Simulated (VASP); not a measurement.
Write the native input for VASP 6.6.1 that does the following.

```yaml
Task: single point
Functional: PBEsol-based screened hybrid with 25 % exact exchange
Potentials_or_basis: VASP PAW PBE potentials, release 64 (B, As)
Cutoff: 520 eV
k_mesh: 5 × 5 × 5
Occupations: fermi-dirac, width 0.05 eV
Spin: no spin polarisation
Dipole_correction: no
Grid_for_exact_exchange_PRECFOCK: Normal
Share_of_exact_exchange: 0.25
Further_INCAR_settings: ALGO = Normal; EDIFF = 1e-06; NBANDS = 11
Screening_parameter: 0.207 1/Å
```

Crystal: BAs.

```
B As
1.0
     2.93437    0.00000    0.00000
     0.00000    2.93437    0.00000
     0.00000    0.00000    2.93437
B As
1 1
Cartesian
  1.4672 1.4672 1.4672
  0.0000 0.0000 0.0000
```

The input as run:

POSCAR

```
BAs
1.0
    2.9343700000      0.0000000000      0.0000000000
    0.0000000000      2.9343700000      0.0000000000
    0.0000000000      0.0000000000      2.9343700000
B As
1 1
Direct
    0.5000000000      0.5000000000      0.5000000000
    0.0000000000      0.0000000000      0.0000000000
```

INCAR.step1

```
PREC = Accurate ; ENCUT = 520
EDIFF = 1E-5 ; ISMEAR = -1
SIGMA = 0.05 ; LREAL = F
LASPH = T ; NELM = 60
ALGO = Normal ; ISIF = 2
LWAVE = T ; LCHARG = F
NBANDS = 11 ; GGA = PE
```

INCAR.step2

```
PREC = Accurate ; ENCUT = 520
EDIFF = 1E-6 ; ISMEAR = -1
SIGMA = 0.05 ; LREAL = F
LASPH = T ; NELM = 60
ALGO = Normal ; ISIF = 2
LWAVE = F ; LCHARG = F
GGA = PS ; LHFCALC = T
AEXX = 0.25 ; HFSCREEN = 0.207
PRECFOCK = Normal ; NBANDS = 11
ISTART = 1
```

KPOINTS

```
regular mesh
0
Gamma
  5 5 5
```

Potentials or basis: VASP PAW PBE potentials, release 64 (B, As).

Command:

```bash
$ cat potpaw_PBE.64/B/POTCAR potpaw_PBE.64/As/POTCAR > POTCAR
$ cp INCAR.step1 INCAR
$ mpirun -np 1 vasp_std > vasp.out
$ cp INCAR.step2 INCAR
$ mpirun -np 1 vasp_std > vasp.out
```

Results of the run:

```json
{
 "Pressure": "-8.7 GPa",
 "Band gap on the k mesh": "zero (bands 4 and 5 overlap by 4.08 eV)"
}
```

Caveat: the k points lie up to 0.43 Å⁻¹ apart, too coarse for converged energies and pressures of a metal; the PAW data sets were made with another functional, which shifts forces and pressure a little.

Wall time 84 s on 1 thread of Intel(R) Xeon(R) 6975P-C (Granite Rapids), with other jobs on the host, peak memory 0.24 GiB.
